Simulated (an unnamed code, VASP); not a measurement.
# Two plane-wave programs on Re

INCAR

```
SYSTEM = Re
  PREC = Accurate
  ENCUT = 410
  EDIFF = 1E-8
  ISMEAR = -1
  SIGMA = 0.05
  LREAL = .FALSE.
  LASPH = .TRUE.
  NELM = 120
  ALGO = Normal
  ISIF = 2
  LWAVE = .FALSE.
  LCHARG = .FALSE.
  GGA = PE
  LEFG = .TRUE.
  NBANDS = 30
  GGA_COMPAT = .FALSE.
```

The input KPOINTS:

```
regular mesh
0
G
  15 15 15
  0 0 0
```

POSCAR

```
Re
1.0
    1.3839231524      0.7990084046      6.6986080885
   -1.3839231524      0.7990084046      6.6986080885
    0.0000000000     -1.5980168092      6.6986080885
Re
3
Direct
    0.0000000000      0.0000000000      0.0000000000
    0.2221738800      0.2221738800      0.2221738800
    0.7778261200      0.7778261200      0.7778261200
```

Input for the unnamed code:

```yaml
crystal:
  lattice:
    - [1.3839231524, 0.7990084046, 6.6986080885]
    - [-1.3839231524, 0.7990084046, 6.6986080885]
    - [0.0, -1.5980168092, 6.6986080885]
  atoms:
    - { symbol: Re, position: [0.0, 0.0, 0.0] }
    - { symbol: Re, position: [0.22217388, 0.22217388, 0.22217388] }
    - { symbol: Re, position: [0.77782612, 0.77782612, 0.77782612] }
kpoints:
  mp_grid: { grid: [15, 15, 15] }
  band_path:
    path:
      - [0.0, 0.0, 0.0]
      - [0.5, 0.5, 0.5]
      - [0.823848225, 0.176151775, 0.5]
      - [0.5, -0.176151775, 0.176151775]
      - [0.5, 0.0, 0.0]
      - [0.0, 0.0, 0.0]
      - [0.3380758875, -0.3380758875, 0.0]
      - [0.6619241125, 0.0, 0.3380758875]
      - [0.5, 0.0, 0.5]
    npoints: 14
scf:
  occupations: { method: fermi_dirac, width: 0.05 }
hamiltonian:
  xc: pbe
  pseudopotentials: { kind: paw }
output:
  forces: true
  stress: true
  eigenvalues: true
  efg: { contact_densities: true }
  populations: true
  bader: true
  dos: { projected: true, de: 0.2, e_range: [-14, 8] }
  write_density: true
  write_potential: true
  elf: true
  volumetric_format: npy
```

Alike in both runs: task electric field gradients; functional PBE; k mesh 15 × 15 × 15; occupations fermi-dirac, width 0.05 eV; no spin polarisation.

```csv
,VASP,unnamed code
version,VASP 6.6.1,unnamed code
potentials or method,"VASP PAW PBE potentials, release 64 (Re_sv_GW)","PAW with the unnamed code's default frozen-core files, scalar-relativistic"
plane-wave cutoff (eV),410,420
valence electrons in the cell,45,45
```

```csv
,VASP,unnamed code,unnamed code less VASP
rms of the force components (eV/Å),0.009,0.009,-0.0004
size of Vzz on the site where it differs most (V/Å²),28.0,21.7,-6.31
```

Atom by atom the forces differ by 0.000 eV/Å (rms over components).

Spin-orbit coupling is off throughout.

Cost of the runs:

|  | unnamed code | VASP |
| --- | --- | --- |
| wall time | 43 s | not given |
| run on | 1 thread | 1 core |
| processor | Intel Xeon Platinum 8375C (Ice Lake) | AMD EPYC 7R43 (Zen 3) |
| launch command | `dft run input.yaml --threads 1 --pin off --max-ram 6144MiB --backend cpu --events-out ev --progress --plain --runs-dir out` | `mpirun -np 1 vasp_std > vasp.out` |

Each run was timed once on a host shared with other jobs, which can slow it. A time includes anything else that the run computed. The unnamed code was a development build.
